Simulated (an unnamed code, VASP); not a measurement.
**Two plane-wave programs on As**

```
As
1.0
     1.87975    1.08527    3.48577
    -1.87975    1.08527    3.48577
     0.00000   -2.17055    3.48577
As
2
Direct
  0.22754 0.22754 0.22754
  0.77246 0.77246 0.77246
```

Alike in both runs: task electric field gradients; functional PBE; k mesh 11 × 11 × 11; occupations fermi-dirac, width 0.03 eV; no spin polarisation.

```csv
,VASP,unnamed code
version,VASP 6.6.1,unnamed code
potentials or method,"VASP PAW PBE potentials, release 64 (As_d)","PAW with the unnamed code's default frozen-core files, scalar-relativistic"
plane-wave cutoff (eV),400,420
valence electrons in the cell,30,30
```

The unnamed code gave:

| Item | Value |
| --- | --- |
| rms of the force components (eV/Å) | 0.127 |
| size of Vzz on the site where it differs most (V/Å²) | 50.7 |

Question: Estimate VASP's values.

Answer: rms of the force components (eV/Å): 0.135; size of Vzz on the site where it differs most (V/Å²): 48.4.

Atom by atom the forces differ by 0.007 eV/Å (rms over components). With one functional, cell and mesh, what is left measures potentials, basis and numerics.
